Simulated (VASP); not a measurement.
Here is a VASP 6.6.1 calculation.

File INCAR:

```
PREC     = Accurate       # precision mode
ENCUT    = 520            # plane-wave cutoff, eV
EDIFF    = 1E-6           # SCF threshold, eV
ISMEAR   = -1             # smearing method
SIGMA    = 0.1            # smearing width, eV
LREAL    = Auto         
LASPH    = True           # aspherical terms in the spheres
NELM     = 100            # most SCF steps
ALGO     = Normal         # electronic algorithm
ISIF     = 2              # what is computed and relaxed
LWAVE    = False          # write WAVECAR
LCHARG   = False          # write CHGCAR
GGA      = PE             # functional
NBANDS   = 82             # bands
```

The input KPOINTS:

```
Automatic mesh
0
Gamma
  2 5 4
```

POSCAR

```
NaV2F5
1.0
   12.2130010000     -0.1505220000     -0.2869060000
   -0.0481620000      3.7799350000      0.0803370000
   -0.1189650000      0.1041100000      4.9119090000
F Na V
10 2 4
Direct
    0.2603130000      0.2603950000      0.9984640000
    0.7524970000      0.7195540000      0.0053530000
    0.9378350000      0.2699240000      0.0170010000
    0.5637860000      0.2524790000      0.0104390000
    0.4254030000      0.7266100000      0.9565100000
    0.0715910000      0.7475590000      0.9559780000
    0.1207820000      0.2684530000      0.4685850000
    0.3779220000      0.2399520000      0.4628040000
    0.6051660000      0.7731540000      0.5418280000
    0.8865310000      0.7204870000      0.5658950000
    0.7611400000      0.2220170000      0.3822450000
    0.2511170000      0.7597040000      0.6336160000
    0.0950470000      0.2342920000      0.1212640000
    0.4031620000      0.2656440000      0.1496030000
    0.5987700000      0.7783770000      0.8679240000
    0.9260780000      0.7490180000      0.9344440000
```

Potentials or basis: VASP PAW PBE potentials, release 64 (F, Na_pv, V_sv).

Command:

```sh
$ cat potpaw_PBE.64/F/POTCAR potpaw_PBE.64/Na_pv/POTCAR potpaw_PBE.64/V_sv/POTCAR > POTCAR
$ mpirun -np 1 vasp_std > vasp.out
```

(1) Predict the largest force.

(2) Estimate the band gap on the k mesh.

Results:

(1) 9.791 eV/Å.

(2) zero (bands 68 and 69 overlap by 0.06 eV).

Caveat: the run has no spin polarisation; semilocal functionals often make such compounds metallic where correlation or magnetic order opens a gap, which also shifts bond lengths; forces of over 1 eV/Å act on the atoms, so gaps and moduli don't describe the material at rest.

Timing: the PBE single point behind this (16 atoms in its input) took 11 min of wall time on one MPI rank of Intel Xeon 6975P-C (Granite Rapids). The host was shared with other jobs, which can slow a run.
